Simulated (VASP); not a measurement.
A run of VASP 6.6.1 is set up as follows.

The input INCAR:

```
PREC = Accurate ; ENCUT = 400
EDIFF = 1E-6 ; ISMEAR = 0
SIGMA = 0.03 ; LREAL = F
LASPH = T ; NELM = 120
ALGO = Normal ; ISIF = 2
LWAVE = F ; LCHARG = F
LDIPOL = T ; IDIPOL = 3
DIPOL = 0.5 0.5 0.285 ; NBANDS = 20
GGA_COMPAT = F ; NELMDL = -8
```

File KPOINTS:

```
Automatic mesh
0
Gamma
  12 12 1
```

Contents of POSCAR:

```
WS2
1.0
    3.1258071080      0.0000000000      0.0000000000
   -1.5629035540      2.7070283629      0.0000000000
    0.0000000000      0.0000000000     30.0800000023
S W
2 1
Direct
    0.6666666667      0.3333333333      0.2330324651
    0.6666666667      0.3333333333      0.3367813647
    0.3333333333      0.6666666667      0.2849069149
```

Potentials or basis: VASP PAW LDA potentials, release 64 (S, W_sv).

Run with:

```bash
$ cat potpaw_LDA.64/S/POTCAR potpaw_LDA.64/W_sv/POTCAR > POTCAR
$ mpirun -np 1 vasp_std > vasp.out
```

Q: Estimate the band gap on the k mesh.

A: 2.00 eV.

Q: What does it give for the largest force?

A: 0.049 eV/Å.

Forces in eV/Å, atoms in the order of the input:
```
S    0.000  0.000 -0.049
S    0.000  0.000  0.049
W    0.000  0.000  0.000
```

Caveat: spin-orbit coupling is left out, which moves the levels of the heavy elements.

Run time: the LDA single point behind this (3 atoms in its input) took 92 s of wall time on one MPI rank of Intel Xeon 8481C. The host was shared with other jobs.
